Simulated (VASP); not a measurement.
# Au (Fm-3m) in VASP: a series of runs

Runs on Au. Level: PBE. Tasks: single point, relaxation of cell and atoms.

Program: VASP 6.6.1. These are calculated values, not measurements. Logs are shortened: lines on timing, memory, paths and dates and some standing lists are left out, and cuts for length are marked.

## 1. The cell of the first run

It takes space group Fm-3m (No. 225, cubic). The conventional cell has a = 4.158 Å, b = 4.158 Å, c = 4.158 Å, α = 90.00°, β = 90.00°, γ = 90.00°. Within 3.9 Å of Au (site symmetry m-3m) lie 12 Au at 2.94 Å.

## 2. Single point, PBE

Contents of INCAR:

```
PREC     = Accurate       # precision mode
ENCUT    = 500            # plane-wave cutoff, eV
EDIFF    = 1E-6           # SCF threshold, eV
ISMEAR   = 0              # smearing method
SIGMA    = 0.3            # smearing width, eV
LREAL    = F              # projectors in reciprocal space
LASPH    = T              # aspherical terms in the spheres
NELM     = 120            # most SCF steps
ALGO     = Normal         # electronic algorithm
ISIF     = 2              # what is computed and relaxed
LWAVE    = F              # write WAVECAR
LCHARG   = F              # write CHGCAR
GGA      = PE             # functional
NBANDS   = 12             # bands
GGA_COMPAT= F
```

Contents of KPOINTS:

```
Automatic mesh
0
Gamma
  24 24 24
```

Contents of POSCAR:

```
Au
1.0
    0.0000000000      2.0790746797      2.0790746797
    2.0790746797      0.0000000000      2.0790746797
    2.0790746797      2.0790746797      0.0000000000
Au
1
Direct
    0.0000000000      0.0000000000      0.0000000000
```

Potentials or basis: VASP PAW PBE potentials, release 64 (Au).

Launch:

```
$ cat potpaw_PBE.64/Au/POTCAR > POTCAR
$ mpirun -np 1 vasp_std > vasp.out
```

OUTCAR:

```text
PREC = Accurate
   ENCUT = 500
   EDIFF = 1E-6
   ISMEAR = 0
   LREAL = F
   LASPH = T
   NELM = 120
   ISIF = 2
   GGA = PE

 ion  position               nearest neighbor table
   1  0.000  0.000  0.000-

  LATTYP: Found a face centered cubic cell.
 ALAT       =     4.1581493594

  Lattice vectors:

 A1 = (   0.0000000000,   2.0790746797,   2.0790746797)
 A2 = (   2.0790746797,   0.0000000000,   2.0790746797)
 A3 = (   2.0790746797,   2.0790746797,   0.0000000000)

Analysis of symmetry for initial positions (statically):
=====================================================================
 Subroutine PRICEL returns:
 Original cell was already a primitive cell.

 Routine SETGRP: Setting up the symmetry group for a
 face centered cubic supercell.

 Subroutine GETGRP returns: Found 48 space group operations
 (whereof 48 operations were pure point group operations)
 out of a pool of 48 trial point group operations.

The static configuration has the point symmetry O_h .

Analysis of symmetry for dynamics (positions and initial velocities):
=====================================================================
 Subroutine PRICEL returns:
 Original cell was already a primitive cell.

 Routine SETGRP: Setting up the symmetry group for a
 face centered cubic supercell.

 Subroutine GETGRP returns: Found 48 space group operations
 (whereof 48 operations were pure point group operations)
 out of a pool of 48 trial point group operations.

The dynamic configuration has the point symmetry O_h .

 Subroutine INISYM returns: Found 48 space group operations
 (whereof 48 operations are pure point group operations),
 and found     1 'primitive' translations

----------------------------------------------------------------------------------------

                                     Primitive cell

  volume of cell :      17.9738

  direct lattice vectors                    reciprocal lattice vectors
     0.000000000  2.079074680  2.079074680    -0.240491602  0.240491602  0.240491602
     2.079074680  0.000000000  2.079074680     0.240491602 -0.240491602  0.240491602
     2.079074680  2.079074680  0.000000000     0.240491602  0.240491602 -0.240491602

  length of vectors
     2.940255609  2.940255609  2.940255609     0.416543673  0.416543673  0.416543673

  position of ions in fractional coordinates (direct lattice)
     0.000000000  0.000000000  0.000000000

  ion indices of the primitive-cell ions
   primitive index   ion index
                 1           1

----------------------------------------------------------------------------------------

 KPOINTS: Automatic mesh

Automatic generation of k-mesh.
 Grid dimensions read from file:
 generate k-points for:   24   24   24

 Generating k-lattice:

  Cartesian coordinates                     Fractional coordinates (reciprocal lattice)
    -0.010020483  0.010020483  0.010020483     0.041666667  0.000000000  0.000000000
     0.010020483 -0.010020483  0.010020483     0.000000000  0.041666667  0.000000000
     0.010020483  0.010020483 -0.010020483     0.000000000  0.000000000  0.041666667

  Length of vectors
     0.017355986  0.017355986  0.017355986

  Shift w.r.t. Gamma in fractional coordinates (k-lattice)
     0.000000000  0.000000000  0.000000000

 Subroutine IBZKPT returns following result:
 ===========================================

 Found    413 irreducible k-points:

 Following reciprocal coordinates:
            Coordinates               Weight
  0.000000  0.000000  0.000000      1.000000
  0.041667  0.000000  0.000000      8.000000
  0.083333  0.000000  0.000000      8.000000
  0.125000  0.000000  0.000000      8.000000
  0.166667  0.000000  0.000000      8.000000
  0.208333  0.000000  0.000000      8.000000
[... 16 lines left out ...]
  0.416667  0.041667  0.000000     24.000000
  0.458333  0.041667  0.000000     24.000000
 [... further k-points ...]
   k-points           NKPTS =    413   k-points in BZ     NKDIM =    413   number of bands    NBANDS=     12
   number of dos      NEDOS =    301   number of ions     NIONS =      1
   total plane-waves  NPLWV =  13824
   dimension x,y,z NGX =    24 NGY =   24 NGZ =   24
   dimension x,y,z NGXF=    48 NGYF=   48 NGZF=   48
   ions per type =               1
   NGX,Y,Z   is equivalent  to a cutoff of  13.57, 13.57, 13.57 a.u.
   NGXF,Y,Z  is equivalent  to a cutoff of  27.14, 27.14, 27.14 a.u.
 SYSTEM =  unknown system
   PREC   = accura    normal or accurate (medium, high low for compatibility)
   ISTART =      0    job   : 0-new  1-cont  2-samecut
   ICHARG =      2    charge: 1-file 2-atom 10-const
   ISPIN  =      1    spin polarized calculation?
   LNONCOLLINEAR =      F non collinear calculations
   LSORBIT =      F    spin-orbit coupling
   LASPH  =      T    aspherical Exc in radial PAW
   ENCUT  =  500.0 eV  36.75 Ry    6.06 a.u.   5.36  5.36  5.36*2*pi/ulx,y,z
   NELM   =    120;   NELMIN=  2; NELMDL= -5     # of ELM steps
   EDIFF  = 0.1E-05   stopping-criterion for ELM
   LREAL  =      F    real-space projection
   EDIFFG = 0.1E-04   stopping-criterion for IOM
   NSW    =      0    number of steps for IOM
   IBRION =     -1    ionic relax: 0-MD 1-quasi-New 2-CG
   NFREE  =      0    steps in history (QN), initial steepest desc. (CG)
   ISIF   =      2    stress and relaxation
   ISYM   =      2    0-nonsym 1-usesym 2-fastsym
   POTIM  = 0.5000    time-step for ionic-motion
   TEBEG  =    0.0;   TEEND  =   0.0 temperature during run
   PSTRESS=    0.0 pullay stress
   NELECT =      11.0000    total number of electrons
   NUPDOWN=      -1.0000    fix difference up-down
   EMIN   =  10.00;   EMAX   =-10.00  energy-range for DOS
   EFERMI =   0.00;   METHOD = LEGACY
   ISMEAR =     0;   SIGMA  =   0.30  broadening in eV -4-tet -1-fermi 0-gaus
   EFERMI_NEDOS =   21; number of points for ismear=-14 and -15
   IALGO  =     38    algorithm
   IMIX   =      4    mixing-type and parameters
     AMIX     =   0.40;   BMIX     =  1.00
     AMIX_MAG =   1.60;   BMIX_MAG =  1.00
  volume/ion in A,a.u.               =      17.97       121.29
  Fermi-wavevector in a.u.,A,eV,Ry     =   1.389928  2.626583 26.285093  1.931900
  Thomas-Fermi vector in A             =   2.513912
   LORBIT       =      0    0 simple, 1 ext, 2 COOP (PROOUT), +10 PAW based schemes
   GGA     = PE    functional components
   LHFCALC =     F    Hartree Fock is set to
   AEXX    =    0.0000 exact exchange contribution
   IVDW    =     0    specifies the selected vdW correction
   LEPSILON=     F    determine dielectric tensor
   LRPA    =     F    only Hartree local field effects (RPA)
 non-spin polarized calculation
 Gauss-broadening in eV      SIGMA  =   0.30
  energy-cutoff  :      500.00
  volume of cell :       17.97
 maximum number of plane-waves:       471
 NGX is ok and might be reduce to    24

 number of electron      11.0000001 magnetization

 Free energy of the ion-electron system (eV)
  ---------------------------------------------------
  ext. energy  EPLUGINS =         0.00000000
  ---------------------------------------------------
  free energy    TOTEN  =        -3.22738464 eV

  energy without entropy =       -3.21505805  energy(sigma->0) =       -3.22122135

 E-fermi :   8.6229     XC(G=0): -12.3999

 val. band max:        8.6062190322   @ k =   0.4583   0.3333   0.0000
 cond. band min:       8.6263753392   @ k =  -0.4583   0.0833   0.0417
 fundamental gap:      0.0201563069
 Fermi energy:         8.6228634914

 k-point     1 :       0.0000    0.0000    0.0000
  band No.  band energies     occupation
      1      -0.6941      2.00000
      2       4.1942      2.00000
      3       4.1942      2.00000
      4       4.1942      2.00000
      5       5.5721      2.00000
      6       5.5721      2.00000
      7      23.1930      0.00000
      8      26.8856      0.00000
      9      26.8856      0.00000
     10      26.8856      0.00000
     11      31.6246      0.00000
     12      35.7029      0.00000

 k-point     2 :       0.0417    0.0000    0.0000
  band No.  band energies     occupation
      1      -0.6361      2.00000
      2       4.1760      2.00000
      3       4.2139      2.00000
      4       4.2139      2.00000
      5       5.5633      2.00000
      6       5.5633      2.00000
      7      23.2576      0.00000
      8      26.4585      0.00000
      9      26.9489      0.00000
     10      26.9489      0.00000
     11      31.9880      0.00000
     12      34.8234      0.00000

 k-point     3 :       0.0833    0.0000    0.0000
  band No.  band energies     occupation
      1      -0.4644      2.00000
      2       4.1262      2.00000
      3       4.2686      2.00000
      4       4.2686      2.00000
      5       5.5414      2.00000
      6       5.5414      2.00000
      7      23.4234      0.00000
      8      25.4687      0.00000
      9      27.1313      0.00000
     10      27.1313      0.00000
     11      32.2836      0.00000
     12      34.1746      0.00000
[... 286 lines left out ...]
 k-point    23 :       0.4167    0.0417    0.0000
  band No.  band energies     occupation
      1       1.7968      2.00000
      2       4.1968      2.00000
      3       4.2684      2.00000
      4       5.8323      2.00000
      5       6.5392      2.00000
      6       6.8432      2.00000
      7      13.6326      0.00000
      8      22.9724      0.00000
      9      25.4306      0.00000
     10      25.9673      0.00000
     11      32.3028      0.00000
     12      32.3711      0.00000

 k-point    24 :       0.4583    0.0417    0.0000
  band No.  band energies     occupation
      1       1.8108      2.00000
      2       4.1545      2.00000
      3       4.2221      2.00000
      4       6.2241      2.00000
      5       6.6403      2.00000
      6       7.5426      2.00000
      7      12.3128      0.00000
      8      22.7744      0.00000
      9      25.2194      0.00000
     10      25.4448      0.00000
     11      32.5874      0.00000
     12      32.7361      0.00000

 [... further k-points ...]

------------------------ aborting loop because EDIFF is reached ----------------------------------------

  FORCE on cell =-STRESS in cart. coord.  units (eV):
  Direction    XX          YY          ZZ          XY          YZ          ZX
  --------------------------------------------------------------------------------------
  -------------------------------------------------------------------------------------
  Total       -0.0267504     -0.0267504     -0.0267504      0.0000000      0.0000000     -0.0000000
  in kB       -2.3845196     -2.3845196     -2.3845196      0.0000000      0.0000000     -0.0000000
  external PRESSURE =      -2.3845196 kB  Pullay stress =       0.0000000 kB

 VOLUME and BASIS-vectors are now :
 -----------------------------------------------------------------------------
  energy-cutoff  :      500.00
  volume of cell :       17.97
      direct lattice vectors                 reciprocal lattice vectors
     0.000000000  2.079074680  2.079074680    -0.240491602  0.240491602  0.240491602
     2.079074680  0.000000000  2.079074680     0.240491602 -0.240491602  0.240491602
     2.079074680  2.079074680  0.000000000     0.240491602  0.240491602 -0.240491602

 POSITION                                       TOTAL-FORCE (eV/Angst)
 -----------------------------------------------------------------------------------
      0.00000      0.00000      0.00000        -0.000000     -0.000000      0.000000
 -----------------------------------------------------------------------------------
    total drift:                               -0.000000      0.000000     -0.000000

  FREE ENERGIE OF THE ION-ELECTRON SYSTEM (eV)
  ---------------------------------------------------
  free  energy   TOTEN  =        -3.2273846430 eV

  energy  without entropy=       -3.2150580516  energy(sigma->0) =       -3.22122135
```

Run time: 62 s. Hardware: 1 thread of Intel Xeon (Emerald Rapids), shared host; peak memory 0.21 GiB.

What came out:

```
Free energy            : -3.2274 eV
Pressure               : -0.2 GPa
Band gap on the k mesh : zero (an odd number of electrons rules out a gap without spin polarisation)
```

Levels at points of the mesh, in eV from the Fermi level:
```tsv
k point	band 2	band 3	band 4	band 5	band 6	band 7	band 8	band 9	band 10	band 11
(0.00, 0.00, 0.00)	-4.43	-4.43	-4.43	-3.05	-3.05	14.57	18.26	18.26	18.26	23.00
(0.50, 0.00, 0.00)	-4.46	-4.46	-1.96	-1.96	-0.72	2.78	14.01	16.72	16.72	24.12
(0.50, 0.50, 0.00)	-6.31	-2.00	-1.67	-1.67	1.16	5.34	9.84	9.84	16.63	19.08
```

Caveat: so wide a smearing shifts energies and pressures; spin-orbit coupling is left out, which moves the levels of the heavy elements.

## 3. Relaxation of cell and atoms, PBE

This run uses another cell than the first one, of 16.85 Å³/atom.

Contents of INCAR:

```
SYSTEM = Au
ALGO     = Normal         ! electronic algorithm
EDIFF    = 1E-7           ! SCF threshold, eV
EDIFFG   = -0.002         ! ionic threshold
ENCUT    = 500            ! plane-wave cutoff, eV
GGA      = PE             ! functional
GGA_COMPAT= .False.      
IBRION   = 2              ! ionic algorithm
ISIF     = 3              ! what is computed and relaxed
ISMEAR   = 0              ! smearing method
LASPH    = .True.         ! aspherical terms in the spheres
LCHARG   = .False.        ! write CHGCAR
LREAL    = .False.        ! projectors in reciprocal space
LWAVE    = .False.        ! write WAVECAR
NELM     = 120            ! most SCF steps
NELMIN   = 4            
NSW      = 80             ! ionic steps
PREC     = Accurate       ! precision mode
SIGMA    = 0.3            ! smearing width, eV
```

Contents of KPOINTS:

```
k-points
0
Gamma
  24 24 24
  0 0 0
```

Contents of POSCAR:

```
Au
1.0
    0.0000000000      2.0350000000      2.0350000000
    2.0350000000      0.0000000000      2.0350000000
    2.0350000000      2.0350000000      0.0000000000
Au
1
Direct
    0.0000000000      0.0000000000      0.0000000000
```

Potentials or basis: VASP PAW PBE potentials, release 64 (Au).

Launch:

```
$ cat potpaw_PBE.64/Au/POTCAR > POTCAR
$ mpirun -np 1 vasp_std > vasp.out
```

Run time: 5.5 min. Hardware: 1 thread of Intel Xeon (Emerald Rapids), shared host; peak memory 0.22 GiB.

The run converged. Its results:

| Quantity | Value |
| --- | --- |
| Free energy | -3.2266 eV |
| Relaxed volume | 17.95 Å³/atom |
| Relaxed cell | a = 2.939 Å, b = 2.939 Å, c = 2.939 Å, α = 60.00°, β = 60.00°, γ = 60.00° |
| Space group after relaxing (to 0.1 Å) | Fm-3m (No. 225) |
| Energy gained by relaxing | 33.3 meV/atom |
| Ionic steps | 18 |
| Pressure after relaxing | 0.0 GPa |
| Band gap on the k mesh | zero (an odd number of electrons rules out a gap without spin polarisation) |

Step by step:
```tsv
step	energy change (eV)	largest force (eV/Å)	pressure (GPa)	volume (Å³)
1	0.0000	0.0000	10.53	16.85
2	0.0265	0.0000	-9.78	19.70
3	-0.0333	0.0000	-0.20	17.97
4	-0.0333	0.0000	-0.03	17.95
5	-0.0333	0.0000	0.14	17.93
6	-0.0333	0.0000	0.14	17.93
7	-0.0333	0.0000	0.13	17.93
8	-0.0333	0.0000	0.13	17.93
9	-0.0333	0.0000	0.13	17.93
10	-0.0333	0.0000	0.13	17.93
11	-0.0333	0.0000	0.13	17.93
12	-0.0333	0.0000	0.12	17.93
13	-0.0333	0.0000	0.12	17.93
14	-0.0333	0.0000	0.11	17.93
15	-0.0333	0.0000	0.09	17.94
16	-0.0333	0.0000	0.05	17.94
17	-0.0333	0.0000	-0.03	17.95
18	-0.0333	0.0000	0.00	17.95
```

Final structure:
```
Au
1.0
     0.00000    2.07807    2.07807
     2.07807    0.00000    2.07807
     2.07807    2.07807    0.00000
Au
1
Direct
  0.00000 0.00000 0.00000
```

Levels at points of the mesh, in eV from the Fermi level:
```
           k point  band 3  band 4  band 5  band 6  band 7  band 8  band 9
(0.00, 0.00, 0.00)   -4.44   -4.44   -3.05   -3.05   14.57   18.27   18.27
(0.50, 0.00, 0.00)   -4.47   -1.96   -1.96   -0.73    2.79   14.01   16.73
(0.50, 0.50, 0.00)   -2.00   -1.67   -1.67    1.15    5.35    9.85    9.85
```

Caveat: so wide a smearing shifts energies and pressures; spin-orbit coupling is left out, which moves the levels of the heavy elements. Zero-point motion and thermal expansion aren't in these numbers.

The gap in the log of VASP goes by the Fermi energy; the results here count the filled bands.